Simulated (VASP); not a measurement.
Write the native input for VASP 6.6.1 that does the following.

- Task: single point
- Functional: PBE
- Potentials or basis: VASP PAW PBE potentials, release 64 (B, C)
- Cutoff: 600 eV
- k mesh: 6 × 6 × 4
- Occupations: gaussian, width 0.1 eV
- Spin: no spin polarisation
- Dipole correction: no
- Further INCAR settings: ALGO = Normal; EDIFF = 1e-06; NBANDS = 19

The structure of B2C lies in POSCAR:

```
B2C
1.0
    2.5777042125      0.0000000000      0.0000000000
   -1.2888521063      2.2323573314      0.0000000000
    0.0000000000      0.0000000000      6.5459309785
B C
4 2
Direct
    0.3333333333      0.6666666667      0.3763218783
    0.6666666667      0.3333333333      0.8763218783
    0.3333333333      0.6666666667      0.1236781217
    0.6666666667      0.3333333333      0.6236781217
    0.0000000000      0.0000000000      0.2500000000
    0.0000000000      0.0000000000      0.7500000000
```

One way to write it, as run:

INCAR

```
SYSTEM = B2C
ALGO = Normal
EDIFF = 1E-6
ENCUT = 600
GGA = PE
GGA_COMPAT = .FALSE.
ISIF = 2
ISMEAR = 0
LASPH = .TRUE.
LCHARG = .FALSE.
LREAL = .FALSE.
LWAVE = .FALSE.
NBANDS = 19
NELM = 120
PREC = Accurate
SIGMA = 0.1
```

KPOINTS

```
k-points
0
G
  6 6 4
  0 0 0
```

Potentials or basis: VASP PAW PBE potentials, release 64 (B, C).

Command:

```console
$ cat potpaw_PBE.64/B/POTCAR potpaw_PBE.64/C/POTCAR > POTCAR
$ mpirun -np 1 vasp_std > vasp.out
```

It gave:

The pressure is 0.1 GPa and the largest force is 0.025 eV/Å. The band gap on the k mesh is zero (bands 10 and 11 overlap by 3.66 eV).

Caveat: the k points lie up to 0.47 Å⁻¹ apart, too coarse for converged energies and pressures of a metal.

Wall time 17 s on 1 thread of Intel(R) Xeon(R) Processor (Emerald Rapids), with other jobs on the host, peak memory 0.17 GiB.
